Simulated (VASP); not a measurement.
Set up this calculation in VASP 6.6.1, as the native input.

```yaml
Task: single point
Functional: PBE
Potentials_or_basis: VASP PAW PBE potentials, release 64 (Cu_sv_GW, O)
Cutoff: 820 eV
k_mesh: 8 × 8 × 7
Occupations: gaussian, width 0.05 eV
Spin: collinear spin
Starting_moments: "[1.0, 0.0] μB"
Hubbard_terms: Cu d U = 6.0 eV
Dipole_correction: no
Further_INCAR_settings: ALGO = Normal; EDIFF = 1e-06; NBANDS = 24
```

The structure of CuO lies in POSCAR:

```
CuO
1.0
    2.8363251100      0.0000000000      0.0000000000
   -1.4181625500      2.4563296000      0.0000000000
    0.0000000000      0.0000000000      2.7681127800
Cu O
1 1
Direct
    0.0000000000      0.0000000000      0.0000000000
    0.6666666667      0.3333333333      0.5000000000
```

These files were run (other wordings do the same):

INCAR

```
SYSTEM = CuO
ALGO = Normal
EDIFF = 1E-6
ENCUT = 820
GGA = PE
GGA_COMPAT = .FALSE.
ISIF = 2
ISMEAR = 0
ISPIN = 2
LASPH = .TRUE.
LCHARG = .FALSE.
LDAU = .TRUE.
LDAUJ = 0 0
LDAUL = 2 -1
LDAUPRINT = 1
LDAUTYPE = 2
LDAUU = 6 0
LMAXMIX = 4
LORBIT = 11
LREAL = .FALSE.
LWAVE = .FALSE.
MAGMOM = 1 0
NBANDS = 24
NELM = 200
PREC = Accurate
SIGMA = 0.05
```

KPOINTS

```
k-points
0
G
  8 8 7
  0 0 0
```

Potentials or basis: VASP PAW PBE potentials, release 64 (Cu_sv_GW, O).

Run with:

```console
$ cat potpaw_PBE.64/Cu_sv_GW/POTCAR potpaw_PBE.64/O/POTCAR > POTCAR
$ mpirun -np 1 vasp_std > vasp.out
```

It gave:

| Property | Result |
| --- | --- |
| Pressure | -0.9 GPa |
| Band gap on the k mesh | zero (filled and empty bands overlap) |
| Net moment | 1.00 μB per cell |
| Site moments | Cu +0.52; O +0.46 μB |
| Valence electrons inside the program's atomic spheres | Cu 17.48; O 4.90 |

Caveat: the stress differs along the axes, from -8 to 3 GPa; a cell with one magnetic atom can't hold antiferromagnetic order, which such compounds often take.

Run time: 69 s on 1 thread of AMD EPYC 7R13 Processor (Zen 3), on a shared host, peak memory 0.19 GiB.
